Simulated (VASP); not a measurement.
Input of a VASP 6.6.1 run:

INCAR

```
SYSTEM = Si10GeN16
ALGO = Normal ; EDIFF = 1E-6
ENCUT = 520 ; GGA = PE
GGA_COMPAT = .FALSE. ; ISIF = 2
ISMEAR = -1 ; LASPH = .TRUE.
LCHARG = .FALSE. ; LREAL = .FALSE.
LWAVE = .FALSE. ; NBANDS = 86
NELECT = 138.0 ; NELM = 120
PREC = Accurate ; SIGMA = 0.01
```

File KPOINTS:

```
k-points
0
G
  1 1 1
  0 0 0
```

POSCAR

```
Si10GeN16
1.0
    7.6633883300      0.0000000000      0.0000000000
   -3.8316941700      6.6366889800      0.0000000000
    0.0000000000      0.0000000000      5.8522780000
Si Ge N
10 1 16
Direct
    0.2327053610      0.8160929368      0.3645812793
    0.8216874797      0.5879817499      0.1317743279
    0.1699246053      0.4003211553      0.3691613761
    0.5997244253      0.7747568125      0.3709606755
    0.7652430607      0.1849893831      0.1247608196
    0.2435808307      0.8449971088      0.8727336603
    0.8312467226      0.6000547882      0.6241480668
    0.1715066869      0.4145621421      0.8694897953
    0.5231843957      0.6334506578      0.8673697661
    0.7739864133      0.1781299385      0.6367206069
    0.4482002311      0.2275143531      0.4520067229
    0.3400257926      0.6592391196      0.3758413390
    0.6653502686      0.3359697896      0.1734577544
    0.9702173211      0.6795545209      0.3766150549
    0.2968063055      0.9433579031      0.1269878157
    0.6696968967      0.6997469693      0.1242090687
    0.2456455336      0.2369030709      0.3449666950
    0.0282256648      0.3547235688      0.1193425876
    0.7084808653      0.0361244893      0.3789972042
    0.3248974278      0.6761573450      0.8636720607
    0.6811075390      0.3429038195      0.6219065465
    0.9636248467      0.6753494120      0.8758871332
    0.3102351031      0.9611208268      0.6073048820
    0.6779574058      0.7067567900      0.6183301613
    0.3710432908      0.3806271482      0.8478578769
    0.0292006458      0.3445368627      0.6221259482
    0.7167554375      0.0615034095      0.8818562618
```

Potentials or basis: VASP PAW PBE potentials, release 64 (Si, Ge_d, N).

Launch:

```sh
$ cat potpaw_PBE.64/Si/POTCAR potpaw_PBE.64/Ge_d/POTCAR potpaw_PBE.64/N/POTCAR > POTCAR
$ mpirun -np 1 vasp_gam > vasp.out
```

Question: Estimate the largest force.

Answer: 0.128 eV/Å.

Forces on the atoms (eV/Å):
```
Si  -0.019 -0.016 -0.020
Si   0.015  0.026  0.004
Si   0.010 -0.042 -0.005
Si   0.008  0.016  0.021
Si   0.000  0.003  0.025
Si  -0.008 -0.002 -0.049
Si   0.020 -0.014 -0.022
Si  -0.019 -0.012 -0.042
Si   0.004  0.025 -0.008
Si   0.010  0.017 -0.015
Ge  -0.094 -0.004 -0.026
N   -0.027  0.006  0.008
N    0.040 -0.016  0.005
N    0.022  0.003  0.020
N   -0.008  0.006  0.039
N    0.006  0.004 -0.005
N    0.074  0.036  0.098
N   -0.020 -0.022  0.002
N   -0.004  0.020 -0.005
N   -0.013  0.012 -0.029
N   -0.013 -0.006 -0.028
N    0.001  0.004  0.002
N    0.013 -0.019  0.034
N   -0.026 -0.014 -0.005
N    0.015 -0.030  0.017
N   -0.003  0.024 -0.003
N    0.013 -0.006 -0.014
```

Caveat: the k points lie up to 1.07 Å⁻¹ apart, too coarse for converged energies, forces and pressures; the cell carries a net charge on a neutralising background, which shifts energy and pressure.

Run time: the PBE single point behind this (27 atoms in its input) needed 61 s on one MPI rank of AMD EPYC (Zen 4). The host was shared with other jobs, which can slow a run.
